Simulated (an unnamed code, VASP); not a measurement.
## One calculation of MgO, two programs

```xyz
8
Lattice="3.5213 0.0000 0.0000 1.7607 -3.0495 -4.2394 1.7607 3.0495 -4.2394" Properties=species:S:1:pos:R:3 pbc="T T T"
Mg    5.2820    1.0165   -5.3718
Mg    3.5213   -2.0330   -5.2266
Mg    1.7607   -1.1117   -3.1795
Mg    3.5213    2.1282   -3.1795
O     3.5213   -1.9851   -3.1795
O     1.7607    0.9686   -3.1795
O     3.5213    2.0330   -5.2914
O     5.2820   -1.0165   -5.3071
```

Change from the starting cell: mode 12 frozen in at +0.000 Å and mode 21 at -0.095 Å (largest displacements).

Alike in both runs: task single point; functional PBE; k mesh 8 × 8 × 8; occupations gaussian, width 0.05 eV; no spin polarisation.

|  | VASP | unnamed code |
| --- | --- | --- |
| version | VASP 6.6.1 | unnamed code |
| potentials or method | VASP PAW PBE potentials, release 64 (Mg, O) | scalar-relativistic, plane waves, PAW |
| plane-wave cutoff (eV) | 520 | 520 |
| valence electrons in the cell | 32 | 64 |

|  | VASP | unnamed code | unnamed code less VASP |
| --- | --- | --- | --- |
| gap on the k mesh at the Fermi level (eV) | 2.85 | 2.88 | +0.030 |
| least direct gap on the mesh (eV) | 2.85 | 2.88 | +0.030 |
| pressure (GPa) | 0.1 | 0.6 | +0.54 |
| traceless stress, the component that is largest in VASP (GPa) | -0.80 | -0.85 | -0.041 |
| rms of the force components (eV/Å) | 0.765 | 0.756 | -0.0087 |

Atom by atom the forces differ by 0.009 eV/Å (rms over components). The functional is the same, so the differences come from potentials, cutoffs and numerics. VASP's potentials hold 32 valence electrons a cell and the unnamed code's 64, so a difference there can come from the potentials and not from the codes.

Cost of the runs:

- unnamed code: 58 s of wall time on 2 threads of an Arm Neoverse N1, started by `dft run input.yaml --threads 2 --pin off --max-ram 4096MiB --backend cpu --events-out ev --progress --plain --runs-dir out`.

Each run was timed once on a host shared with other jobs, which can slow it. A time includes anything else that the run computed. The unnamed code was a development build.
